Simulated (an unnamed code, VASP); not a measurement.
# AlGaN2 in VASP and in the unnamed code

INCAR

```
PREC = Accurate
ENCUT = 1330
EDIFF = 1E-6
ISMEAR = 0
SIGMA = 0.05
LREAL = F
LASPH = T
NELM = 120
ALGO = Normal
ISIF = 2
LWAVE = F
LCHARG = F
GGA = CA
NBANDS = 21
GGA_COMPAT = F
```

KPOINTS

```
regular mesh
0
Gamma
  8 8 6
```

File POSCAR:

```
AlGaN2
1.0
    3.0780595077      0.0000000000      0.0000000000
    0.0000000000      3.0780595077      0.0000000000
    0.0000000000      0.0000000000      4.4238379400
Al Ga N
1 1 2
Direct
    0.5000000000      0.5000000000      0.5000000000
    0.0000000000      0.0000000000      0.0000000000
    0.5000000000      0.0000000000      0.7382648100
    0.0000000000      0.5000000000      0.2617351900
```

Input for the unnamed code:

```yaml
crystal:
  lattice:
    - [3.0780595077, 0.0, 0.0]
    - [0.0, 3.0780595077, 0.0]
    - [0.0, 0.0, 4.42383794]
  atoms:
    - { symbol: Al, position: [0.5, 0.5, 0.5] }
    - { symbol: Ga, position: [0.0, 0.0, 0.0] }
    - { symbol: "N", position: [0.5, 0.0, 0.73826481] }
    - { symbol: "N", position: [0.0, 0.5, 0.26173519] }
basis:
  ecutwfc: 420
kpoints:
  mp_grid: { grid: [8, 8, 6] }
hamiltonian:
  xc: lda
scf:
  occupations: { method: gaussian, width: 0.05 }
output:
  forces: true
  stress: true
  eigenvalues: true
```

Change from the starting cell: strain -0.0200 x Voigt [1, 1, 0, 0, 0, 0], atoms carried along.

Alike in both runs: task single point; functional LDA; k mesh 8 × 8 × 6; occupations gaussian, width 0.05 eV; no spin polarisation.

```csv
,VASP,unnamed code
version,VASP 6.6.1,unnamed code
potentials or method,"VASP PAW LDA potentials, release 64 (Al, Ga_d, N_h)","scalar-relativistic, plane waves, PAW"
plane-wave cutoff (eV),1330,420
valence electrons in the cell,26,26
```

```tsv
	VASP	unnamed code	unnamed code less VASP
gap on the k mesh at the Fermi level (eV)	3.14	3.13	-0.013
least direct gap on the mesh (eV)	3.14	3.13	-0.013
pressure (GPa)	4.0	3.2	-0.85
traceless stress, the component that is largest in VASP (GPa)	-2.05	-2.07	-0.018
rms of the force components (eV/Å)	0.088	0.099	+0.0111
```

LDA's correlation is that of Perdew and Zunger in VASP and of Perdew and Wang (1992) in the unnamed code. Atom by atom the forces differ by 0.011 eV/Å (rms over components).

How long it took:

- unnamed code: 14 s of wall time on 1 thread of an Intel Xeon at 2.5 GHz (Skylake/Cascade Lake), started by `dft run input.yaml --threads 1 --pin off --max-ram 2560MiB --backend cpu --events-out ev --progress --plain --runs-dir out`.

Each run was timed once on a shared host, so it is rough. A time includes anything else that the run computed. The unnamed code was a development build.
